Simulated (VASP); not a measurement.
# Si6GeO16 (a cell with a defect) in VASP: a series of runs

The runs below take Si6GeO16 (a cell with a defect) through single point, with PBE.

All numbers are computed with VASP 6.6.1; they aren't measurements. Logs are shortened: lines on timing, memory, paths and dates and some standing lists are left out, and cuts for length are marked.

### Step 1. The cell of the first run

The cell holds a defect, 23 atoms: a = 8.726 Å, b = 8.726 Å, c = 7.186 Å, α = 65.69°, β = 65.69°, γ = 48.63°.

### Step 2. Single point, PBE

INCAR

```
PREC     = Accurate       # precision mode
ENCUT    = 520            # plane-wave cutoff, eV
EDIFF    = 1E-6           # SCF threshold, eV
ISMEAR   = -1             # smearing method
SIGMA    = 0.01           # smearing width, eV
LREAL    = F              # projectors in reciprocal space
LASPH    = T              # aspherical terms in the spheres
NELM     = 120            # most SCF steps
ALGO     = Normal         # electronic algorithm
ISIF     = 2              # what is computed and relaxed
LWAVE    = F              # write WAVECAR
LCHARG   = F              # write CHGCAR
GGA      = PE             # functional
NBANDS   = 84             # bands
NELECT   = 138.0        
GGA_COMPAT= F
```

KPOINTS

```
regular mesh
0
Gamma
  1 1 1
```

POSCAR

```
Si6GeO16
1.0
    0.0000000000      5.0813926900      7.0944098900
    5.0813926900      0.0000000000      7.0944098900
    5.0813926900      5.0813926900      0.0000000000
Si Ge O
6 1 16
Direct
    0.2946682149      0.2136439711      0.4520802124
    0.7928535801      0.7238439559      0.9327249246
    0.6031238312      0.1759330722      0.6282909367
    0.4291345956      0.8173580848      0.3638920893
    0.8765357123      0.3479782550      0.8442948815
   -0.0234108409      0.0435290751      0.2788955238
    0.3676051158      0.4730683289     -0.0434278478
    0.0694266148      0.2921570884      0.6249580185
    0.5951380776      0.8017682407      0.1350737415
    0.4381996715      0.3060988793      0.8133261183
    0.9386795683      0.8861319665      0.3004399771
    0.4386736783      0.2322324399      0.5157384870
    1.0152346036      0.6158883763      0.9617391540
    0.1909799681      0.9669597517      0.3235903790
    0.7049641136      0.3219913503      0.8675994506
   -0.0118035387      0.1975589462      0.0460055795
    0.4912216663      0.6034995466      0.5106851554
    0.4171627442     -0.0317246257      0.4639704949
    0.7809854323      0.5838884825      0.8450837389
    0.3020368236      0.6964025265      0.9679026189
    0.7824318071      0.2005192921      0.4541097049
    0.2844364172      0.3378790493      0.2138690976
    0.7169275268      0.9354485244      0.7491782152
```

Potentials or basis: VASP PAW PBE potentials, release 64 (Si, Ge_d, O).

On the command line:

```bash
$ cat potpaw_PBE.64/Si/POTCAR potpaw_PBE.64/Ge_d/POTCAR potpaw_PBE.64/O/POTCAR > POTCAR
$ mpirun -np 1 vasp_gam > vasp.out
```

OUTCAR:

```text
PREC = Accurate
   ENCUT = 520
   EDIFF = 1E-6
   ISMEAR = -1
   LREAL = F
   LASPH = T
   NELM = 120
   ISIF = 2
   GGA = PE
   NELECT = 138.0

 ion  position               nearest neighbor table
   1  0.295  0.214  0.452-  22 1.61  12 1.62  18 1.62   8 1.67   4 3.09
   2  0.793  0.724  0.933-  13 1.57  23 1.64   9 1.66  19 1.66   5 3.14
   3  0.603  0.176  0.628-  23 1.61  10 1.62  12 1.63  21 1.63   6 2.99
   4  0.429  0.817  0.364-  17 1.55  14 1.64   9 1.67  18 1.67   1 3.09
   5  0.877  0.348  0.844-  15 1.59  19 1.63  16 1.64   8 1.71   2 3.14
   6  0.977  0.044  0.279-  11 1.55  14 1.65  16 1.68  21 1.71   3 2.99
   7  0.368  0.473  0.957-  20 1.66  10 1.76  22 1.89  15 2.20  13 2.43
   8  0.069  0.292  0.625-   1 1.67   5 1.71
   9  0.595  0.802  0.135-   2 1.66   4 1.67
  10  0.438  0.306  0.813-   3 1.62   7 1.76
  11  0.939  0.886  0.300-   6 1.55
  12  0.439  0.232  0.516-   1 1.62   3 1.63
  13  0.015  0.616  0.962-   2 1.57   7 2.43
  14  0.191  0.967  0.324-   4 1.64   6 1.65
  15  0.705  0.322  0.868-   5 1.59   7 2.20
  16  0.988  0.198  0.046-   5 1.64   6 1.68
  17  0.491  0.603  0.511-   4 1.55
  18  0.417  0.968  0.464-   1 1.62   4 1.67
  19  0.781  0.584  0.845-   5 1.63   2 1.66
  20  0.302  0.696  0.968-   7 1.66
  21  0.782  0.201  0.454-   3 1.63   6 1.71
  22  0.284  0.338  0.214-   1 1.61   7 1.89
  23  0.717  0.935  0.749-   3 1.61   2 1.64

  LATTYP: Found a body centered tetragonal cell.
 ALAT       =     7.1861744579
 C/A-ratio  =     1.9744608015

  Lattice vectors:

 A1 = (  -5.0813926900,   0.0000000000,   7.0944098900)
 A2 = (   5.0813926900,   0.0000000000,   7.0944098900)
 A3 = (   0.0000000000,   5.0813926900,  -7.0944098900)

Analysis of symmetry for initial positions (statically):
=====================================================================
 Subroutine PRICEL returns:
 Original cell was already a primitive cell.

 Routine SETGRP: Setting up the symmetry group for a
 body centered tetragonal supercell.

 Subroutine GETGRP returns: Found  1 space group operations
 (whereof  1 operations were pure point group operations)
 out of a pool of 16 trial point group operations.

The static configuration has the point symmetry C_1 .

Analysis of symmetry for dynamics (positions and initial velocities):
=====================================================================
 Subroutine PRICEL returns:
 Original cell was already a primitive cell.

 Routine SETGRP: Setting up the symmetry group for a
 body centered tetragonal supercell.

 Subroutine GETGRP returns: Found  1 space group operations
[... 122 lines left out ...]
   LREAL  =      F    real-space projection
   EDIFFG = 0.1E-04   stopping-criterion for IOM
   NSW    =      0    number of steps for IOM
   IBRION =     -1    ionic relax: 0-MD 1-quasi-New 2-CG
   NFREE  =      0    steps in history (QN), initial steepest desc. (CG)
   ISIF   =      2    stress and relaxation
   ISYM   =      2    0-nonsym 1-usesym 2-fastsym
   POTIM  = 0.5000    time-step for ionic-motion
   TEBEG  =    0.0;   TEEND  =   0.0 temperature during run
   PSTRESS=    0.0 pullay stress
   NELECT =     138.0000    total number of electrons
   NUPDOWN=      -1.0000    fix difference up-down
   EMIN   =  10.00;   EMAX   =-10.00  energy-range for DOS
   EFERMI =   0.00;   METHOD = LEGACY
   ISMEAR =    -1;   SIGMA  =   0.01  broadening in eV -4-tet -1-fermi 0-gaus
   EFERMI_NEDOS =   21; number of points for ismear=-14 and -15
   IALGO  =     38    algorithm
   IMIX   =      4    mixing-type and parameters
     AMIX     =   0.40;   BMIX     =  1.00
     AMIX_MAG =   1.60;   BMIX_MAG =  1.00
  volume/ion in A,a.u.               =      15.93       107.49
  Fermi-wavevector in a.u.,A,eV,Ry     =   1.182308  2.234238 19.018931  1.397852
  Thomas-Fermi vector in A             =   2.318565
   LORBIT       =      0    0 simple, 1 ext, 2 COOP (PROOUT), +10 PAW based schemes
   GGA     = PE    functional components
[... 5 lines left out ...]
 non-spin polarized calculation
  energy-cutoff  :      520.00
  volume of cell :      366.36
 maximum number of plane-waves:      4932
 NGX is ok and might be reduce to    70
   NGX = 33   NGY = 33   NGZ = 27

 number of electron     138.0000014 magnetization

 Free energy of the ion-electron system (eV)
  ---------------------------------------------------
  ext. energy  EPLUGINS =         0.00000000
  ---------------------------------------------------
  free energy    TOTEN  =      -161.95544884 eV

  energy without entropy =     -161.95544884  energy(sigma->0) =     -161.95544884

 E-fermi :   1.3063     XC(G=0):  -8.2996

 val. band max:        0.9876620267   @ k =   0.0000   0.0000   0.0000
 cond. band min:       3.6238941378   @ k =   0.0000   0.0000   0.0000
 fundamental gap:      2.6362321111
 Fermi energy:         1.3062590213

 k-point     1 :       0.0000    0.0000    0.0000
  band No.  band energies     occupation
      1     -24.1033      2.00000
      2     -23.9491      2.00000
      3     -23.8989      2.00000
      4     -23.8133      2.00000
      5     -23.7277      2.00000
      6     -20.1005      2.00000
[... 73 lines left out ...]
     80       8.3808      0.00000
     81       8.5032      0.00000
 [bands above 81 left out]

------------------------ aborting loop because EDIFF is reached ----------------------------------------

  FORCE on cell =-STRESS in cart. coord.  units (eV):
  Direction    XX          YY          ZZ          XY          YZ          ZX
  --------------------------------------------------------------------------------------
  -------------------------------------------------------------------------------------
  Total       20.1080338     31.3506084     15.3689125      0.7660064     -1.8813252     11.0685579
  in kB       87.9363429    137.1023083     67.2112438      3.3498949     -8.2274010     48.4049563
  external PRESSURE =      97.4166317 kB  Pullay stress =       0.0000000 kB

 VOLUME and BASIS-vectors are now :
 -----------------------------------------------------------------------------
  energy-cutoff  :      520.00
  volume of cell :      366.36
      direct lattice vectors                 reciprocal lattice vectors
     0.000000000  5.081392690  7.094409890    -0.098398221  0.098398221  0.070478025
     5.081392690  0.000000000  7.094409890     0.098398221 -0.098398221  0.070478025
     5.081392690  5.081392690  0.000000000     0.098398221  0.098398221 -0.070478025

 POSITION                                       TOTAL-FORCE (eV/Angst)
 -----------------------------------------------------------------------------------
      3.38281      3.79452      3.60617         0.037147      0.006018      0.011720
      8.41768      8.76834     10.76007         0.027292     -0.104453     -0.038923
      4.08658      6.25730      5.52695         0.015050     -0.036881     -0.019030
      6.00240      4.02968      8.84313         0.032485     -0.062480      0.090929
      6.05841      8.74422      8.68720        -0.037477      0.019281      0.082750
      1.63837      6.37961      7.23714         0.060232      0.023983      0.142909
[... 15 lines left out ...]
      2.80365      2.53209      4.41496        -0.031051     -0.043514      0.055607
      8.56025      7.44986     11.72263         0.006071      0.039371     -0.001243
 -----------------------------------------------------------------------------------
    total drift:                                0.001109      0.001178     -0.000406

  FREE ENERGIE OF THE ION-ELECTRON SYSTEM (eV)
  ---------------------------------------------------
  free  energy   TOTEN  =      -161.9554488434 eV

  energy  without entropy=     -161.9554488434  energy(sigma->0) =     -161.95544884
```

stdout:

```text
POSCAR found type information on POSCAR SiGeO
 POSCAR found :  3 types and      23 ions
 scaLAPACK will be used
 -----------------------------------------------------------------------------
|                                                                             |
|                                                                             |
|     You have a (more or less) 'large supercell' and for larger cells it     |
|     might be more efficient to use real-space projection operators.         |
|     Therefore, try LREAL= Auto in the INCAR file.                           |
|     Mind: For very accurate calculation, you might also keep the            |
|     reciprocal projection scheme (i.e. LREAL=.FALSE.).                      |
|                                                                             |
 -----------------------------------------------------------------------------

 LDA part: xc-table for (Slater+PW92), standard interpolation
 POSCAR, INCAR and KPOINTS ok, starting setup
 FFT: planning ... GRIDC
 FFT: planning ... GRID_SOFT
 FFT: planning ... GRID
 WAVECAR not read
 entering main loop
 the old and the new charge density differ
 old charge density:   134.00000 new  138.00000
    0.395E+01
```

It took 82 s on 1 thread of Intel Xeon (Emerald Rapids), shared host; peak memory 0.57 GiB.

What came out:

* Free energy: -161.9554 eV
* Largest force: 0.157 eV/Å

Forces on the atoms (eV/Å):
```
Si   0.037  0.006  0.012
Si   0.027 -0.104 -0.039
Si   0.015 -0.037 -0.019
Si   0.032 -0.062  0.091
Si  -0.037  0.019  0.083
Si   0.060  0.024  0.143
Ge  -0.007 -0.025 -0.065
O    0.018  0.006 -0.010
O    0.006  0.002 -0.010
O    0.061  0.011  0.024
O   -0.060 -0.010 -0.137
O    0.006  0.020 -0.019
O   -0.039  0.096  0.059
O   -0.007 -0.005  0.004
O    0.015 -0.050 -0.085
O    0.007  0.008 -0.011
O   -0.034  0.094 -0.104
O   -0.031 -0.013 -0.024
O    0.006  0.003  0.008
O   -0.013  0.014  0.016
O   -0.037  0.006  0.028
O   -0.031 -0.044  0.056
O    0.006  0.039 -0.001
```

Caveat: the k points lie up to 0.98 Å⁻¹ apart, too coarse for converged energies, forces and pressures; the cell carries a net charge on a neutralising background, which shifts energy and pressure; the cell is charged against a uniform background, so pressure and absolute levels hang on convention.

### Step 3. Single point, PBE

INCAR

```
SYSTEM = Si6GeO16
  PREC = Accurate
  ENCUT = 520
  EDIFF = 1E-6
  ISMEAR = -1
  SIGMA = 0.01
  LREAL = .False.
  LASPH = .True.
  NELM = 120
  ALGO = Normal
  ISIF = 2
  LWAVE = .False.
  LCHARG = .True.
  GGA = PE
  LELF = .True.
  LVHAR = .True.
  NELECT = 138.0
  NBANDS = 84
  GGA_COMPAT = .False.
```

KPOINTS

```
regular mesh
0
Gamma
  1 1 1
  0 0 0
```

POSCAR

```
Si6GeO16
1.0
    0.0000000000      5.0813926900      7.0944098900
    5.0813926900      0.0000000000      7.0944098900
    5.0813926900      5.0813926900      0.0000000000
Si Ge O
6 1 16
Direct
    0.2719372922      0.2260736847      0.4542053669
    0.7477965058      0.7655475449      0.9106242292
    0.5781036400      0.1748545457      0.6042511525
    0.4360849723      0.8281898777      0.3625456881
    0.9287593598      0.3143939308      0.8710889412
   -0.0065933916     -0.0019692656      0.3154520246
    0.5189405027      0.4877155985     -0.2267172697
    0.1461444362      0.2345619287      0.7023485387
    0.5584905843      0.8179830268      0.1234799327
    0.4612681798      0.3253959806      0.7683482622
    0.9789236853      0.8299027286      0.3196077219
    0.4309326928      0.2768946076      0.4416454114
    0.9334844613      0.7567478746      0.8994646076
    0.1989539224      0.9163355975      0.3863537249
    0.7854128087      0.2907728245      0.8123407001
   -0.0106313463      0.1677701383      0.0937652480
    0.5627079050      0.5914006294      0.4953955183
    0.4354710458     -0.0289234901      0.4524430115
    0.8038157061      0.5556662170      0.8748797856
    0.3691919678      0.6541526250      0.9328817753
    0.7904064770      0.1570377931      0.4774042185
    0.1377532919      0.3547983162      0.2873240701
    0.6065905951      0.9579558819      0.7321565585
```

Potentials or basis: VASP PAW PBE potentials, release 64 (Si, Ge_d, O).

On the command line:

```bash
$ cat potpaw_PBE.64/Si/POTCAR potpaw_PBE.64/Ge_d/POTCAR potpaw_PBE.64/O/POTCAR > POTCAR
$ mpirun -np 1 vasp_gam > vasp.out
```

Wall time 75 s (1 thread of Intel Xeon (Emerald Rapids), shared host); peak memory 0.55 GiB.

The run converged. Its results:

| Quantity | Value |
| --- | --- |
| Free energy | -163.3050 eV |
| Largest force | 0.175 eV/Å |

Forces in eV/Å, atoms in the order of the input:
```
Si   0.030  0.120  0.021
Si   0.006 -0.077 -0.146
Si   0.006 -0.011  0.001
Si  -0.006 -0.027 -0.003
Si   0.006  0.037  0.024
Si   0.075  0.023  0.156
Ge  -0.007 -0.005 -0.015
O   -0.025 -0.014  0.012
O   -0.027  0.001  0.017
O    0.035  0.011  0.034
O   -0.082 -0.004 -0.135
O   -0.010 -0.010 -0.023
O   -0.010  0.085  0.131
O   -0.008 -0.017 -0.007
O    0.000 -0.043 -0.030
O    0.006  0.017 -0.029
O    0.006  0.046 -0.033
O    0.023  0.002  0.012
O    0.020  0.000  0.018
O    0.010  0.002  0.007
O   -0.018  0.004  0.015
O   -0.023 -0.155 -0.015
O   -0.005  0.014 -0.015
```

Levels at points of the mesh, in eV from the Fermi level:
| k point | band 67 | band 68 | band 69 | band 70 | band 71 | band 72 |
| --- | --- | --- | --- | --- | --- | --- |
| (0.00, 0.00, 0.00) | -0.48 | -0.39 | -0.32 | 3.20 | 5.31 | 6.27 |

Caveat: the k points lie up to 0.98 Å⁻¹ apart, too coarse for converged energies, forces and pressures; the cell carries a net charge on a neutralising background, which shifts energy and pressure; the cell is charged against a uniform background, so pressure and absolute levels hang on convention.

### Step 4. Single point, PBE

INCAR

```
ALGO = Normal ; EDIFF = 1E-6
ENCUT = 520 ; GGA = PE
GGA_COMPAT = F ; ISIF = 2
ISMEAR = -1 ; LASPH = T
LCHARG = F ; LREAL = F
LWAVE = F ; NBANDS = 84
NELECT = 138.0 ; NELM = 120
PREC = Accurate ; SIGMA = 0.01
```

KPOINTS

```
k-points
0
Gamma
  1 1 1
```

POSCAR

```
Si6GeO16
1.0
    0.0000000000      5.0813926900      7.0944098900
    5.0813926900      0.0000000000      7.0944098900
    5.0813926900      5.0813926900      0.0000000000
Si Ge O
6 1 16
Direct
    0.2600381328      0.2500585440      0.4553331619
    0.7282893184      0.7568867474      0.9492431084
    0.5801478697      0.1636616623      0.6206171575
    0.4185935263      0.8351311808      0.3596893248
    0.9426991730      0.2947785270      0.8985210482
   -0.0042802495      0.0063062067      0.3203514282
    0.0693127296      0.7002629438      0.1217946981
    0.1455487599      0.2327869526      0.6987653390
    0.5046416985      0.8261448022      0.1060182169
    0.4212197605      0.3114923835      0.7761547129
    0.9361611187      0.8767290265      0.2931459396
    0.4747668703      0.2118174252      0.4359540729
    0.8573859923      0.7766775080      1.0360400357
    0.2045422200      0.8458844071      0.4205217628
    0.7857077806      0.2679602905      0.8969275395
    0.0495238921      0.1453085509      0.1097800872
    0.5910230729      0.6597692474      0.4868992103
    0.3135449425      0.0784957938      0.3590019263
    0.8607645549      0.5252487164      0.9119230458
    0.2651633600      0.7017596750      0.9462513110
    0.7921101860      0.1565208320      0.4797280867
    0.1071811097      0.4741567231      0.3203866047
    0.6848993185      0.9106050102      0.7231664588
```

On the command line:

```bash
$ cat potpaw_PBE.64/Si/POTCAR potpaw_PBE.64/Ge_d/POTCAR potpaw_PBE.64/O/POTCAR > POTCAR
$ mpirun -np 1 vasp_gam > vasp.out
```

Run time: 1.9 min. Hardware: 1 thread of AMD EPYC (Zen 3), shared host; peak memory 0.53 GiB.

Results (log left out):

```
Free energy   : -163.1923 eV
Largest force : 0.182 eV/Å
```

Forces on the atoms (eV/Å):
```
Si  -0.006 -0.022 -0.021
Si  -0.040  0.003 -0.002
Si  -0.139 -0.008  0.024
Si   0.031 -0.130 -0.018
Si   0.011  0.083  0.162
Si   0.014  0.015  0.003
Ge   0.013 -0.028 -0.040
O    0.019  0.000 -0.015
O    0.029  0.006 -0.017
O    0.159 -0.005 -0.012
O   -0.048 -0.013 -0.021
O    0.006  0.026  0.016
O    0.004  0.057  0.028
O   -0.004  0.012  0.023
O   -0.017 -0.075 -0.135
O   -0.005 -0.023  0.013
O   -0.025  0.145  0.007
O   -0.022  0.013 -0.019
O   -0.013  0.000 -0.025
O    0.003  0.000  0.015
O    0.014 -0.002 -0.018
O    0.012 -0.036  0.033
O    0.004 -0.016  0.019
```

Levels at points of the mesh, in eV from the Fermi level:
```tsv
k point	band 67	band 68	band 69	band 70	band 71	band 72
(0.00, 0.00, 0.00)	-0.49	-0.42	-0.34	3.21	5.28	6.36
```

Caveat: the k points lie up to 0.98 Å⁻¹ apart, too coarse for converged energies, forces and pressures; the cell carries a net charge on a neutralising background, which shifts energy and pressure; the cell is charged against a uniform background, so pressure and absolute levels hang on convention.
